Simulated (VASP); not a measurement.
Runs of VASP 6.6.1 on Re. The structure is that of space group Im-3m (No. 229), or close to it. The cells are those of the table. This isn't the form of Re at room conditions, which is hcp.

```csv
task,cell,k mesh,smearing,gap on the mesh (eV),pressure (GPa),relaxed volume (Å³/atom)
relaxation of cell and atoms,"relaxed from a = 2.673 Å, angles 109.5°, 1 atom",14 × 14 × 14,gaussian 0.1 eV,none,0.0,14.51
single point,"a = 2.658 Å, angles 109.5°, 1 atom",14 × 14 × 14,gaussian 0.1 eV,none,1.5,-
single point,"a = 2.673 Å, angles 109.5°, 1 atom",8 × 8 × 8,gaussian 0.1 eV,none,-5.2,-
relaxation of cell and atoms,"relaxed from a = 2.658 Å, angles 109.5°, 1 atom",16 × 16 × 16,fermi-dirac 0.15 eV,none,0.0,(a)
```

Alike in all rows: level LDA; potentials or basis VASP PAW LDA potentials, release 64 (Re); no spin polarisation; cutoff (eV) 600.

Question: Estimate the missing entries.

Answer: (a) 14.54.

Caveats: spin-orbit coupling is left out, which moves the levels of the heavy elements; the cell stands under tension (at least some runs).

A k mesh can miss the band edges, and the runs leave out spin-orbit coupling on Re.

A gap of «none» marks levels without a gap at the run's occupations.

Wall-clock times: LDA single point (2 runs), 4.3 to 14 s each; LDA cell relaxation (2 runs), 20 s to 2 min each. They ran on one MPI rank of AMD EPYC (Zen 3) or Intel Xeon 8481C. Launch command: `mpirun -np 1 vasp_std > vasp.out`. This isn't a like-for-like benchmark. The hosts were shared, so the times are rough.
